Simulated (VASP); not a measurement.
AlBAs2:

```
B Al As
1.0
     1.84717    1.06647    6.19099
    -1.84717    1.06647    6.19099
     0.00000   -2.13293    6.19099
B Al As
1 1 2
Direct
  0.99786 0.99786 0.99786
  0.49929 0.49929 0.49929
  0.36669 0.36669 0.36669
  0.88615 0.88615 0.88615
```

Base run:

```yaml
Program: VASP 6.6.1
Functional: r2SCAN
Potentials_or_basis: VASP PAW PBE potentials, release 64 (B, Al, As)
Cutoff: 550 eV
k_mesh: 6 × 6 × 6
Occupations: gaussian, width 0.01 eV
Spin: no spin polarisation
```

Its results: band gap on the k mesh 0.87 eV; pressure 0.0 GPa; largest force 0.034 eV/Å.

Problem. The run is repeated on the same cell with these changes: functional from r2SCAN to PBE; cutoff from 550 eV to 500 eV. What comes out?

Solution. Band gap on the k mesh 0.58 eV; pressure 2.2 GPa; largest force 0.117 eV/Å.

Caveats: the PAW data sets were made with another functional, which shifts forces and pressure a little (at least some runs); semilocal functionals underestimate gaps, and a narrow one can read as zero (at least some runs).

A k mesh can miss the band edges.

Wall time of the runs with 4 atoms in the input: PBE single point, 53 s; r2SCAN single point, 4 min. They ran on one MPI rank of Intel Xeon 8481C. Launch command: `mpirun -np 1 vasp_std > vasp.out`. The times give a sense of scale, and aren't a controlled comparison. The hosts were shared with other jobs, which can slow a run.
